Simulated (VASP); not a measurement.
A run of VASP 6.6.1 is set up as follows.

INCAR

```
SYSTEM = Sn2BiO8
ALGO = Normal
EDIFF = 1E-6
ENCUT = 520
GGA = PS
ISIF = 2
ISMEAR = -1
ISPIN = 2
LASPH = .True.
LCHARG = .False.
LORBIT = 11
LREAL = .False.
LWAVE = .False.
MAGMOM = 0 0 0.333 0.333 0.333 0.333 0.333 0.333 0.333 0.333 0.333
NBANDS = 60
NELECT = 89.0
NELM = 150
PREC = Accurate
SIGMA = 0.05
```

The input KPOINTS:

```
Automatic mesh
0
Gamma
  2 2 2
  0.5 0.5 0.5
```

POSCAR

```
Sn2BiO8
1.0
    4.7690460000      0.0000000000      0.0000000000
    0.0000000000      4.7690460000      0.0000000000
    0.0000000000      0.0000000000      6.4242020000
Sn Bi O
2 1 8
Direct
    0.9976680000      0.0014940000      0.0005330000
    0.0022510000      0.0005860000      0.5000880000
    0.5065320000      0.4984850000      0.2496990000
    0.3110200000      0.3027180000      0.9942480000
    0.3120320000      0.2999170000      0.4952430000
    0.6959290000      0.6929510000      0.0010350000
    0.6918430000      0.6980170000      0.4973240000
    0.1977020000      0.8008440000      0.2526710000
    0.1971170000      0.8054680000      0.7553220000
    0.8109210000      0.1882140000      0.2485450000
    0.8026440000      0.1879190000      0.7522150000
```

Potentials or basis: VASP PAW PBE potentials, release 64 (Sn_d, Bi_d, O).

Run with:

```bash
$ cat potpaw_PBE.64/Sn_d/POTCAR potpaw_PBE.64/Bi_d/POTCAR potpaw_PBE.64/O/POTCAR > POTCAR
$ mpirun -np 1 vasp_std > vasp.out
```

(1) What does it give for the largest force?

(2) Predict the site moments.

(3) What does it give for the net moment?

## Answers

(1) 1.063 eV/Å.

(2) Sn -0.04, -0.05; Bi -0.05; O +0.63, +0.56, +0.57, +0.18, +0.83, +0.13, +0.79 (each value once) μB.

(3) 5.00 μB per cell.

Caveat: the k points lie up to 0.66 Å⁻¹ apart; the cell carries a net charge on a neutralising background, which shifts energy and pressure; the PAW data sets were made with another functional, which shifts forces and pressure a little.

Time and hardware: the PBEsol single point behind this (11 atoms in its input) took 2.5 min on one MPI rank of AMD EPYC 7R43 (Zen 3). The host was shared with other jobs, which can slow a run.
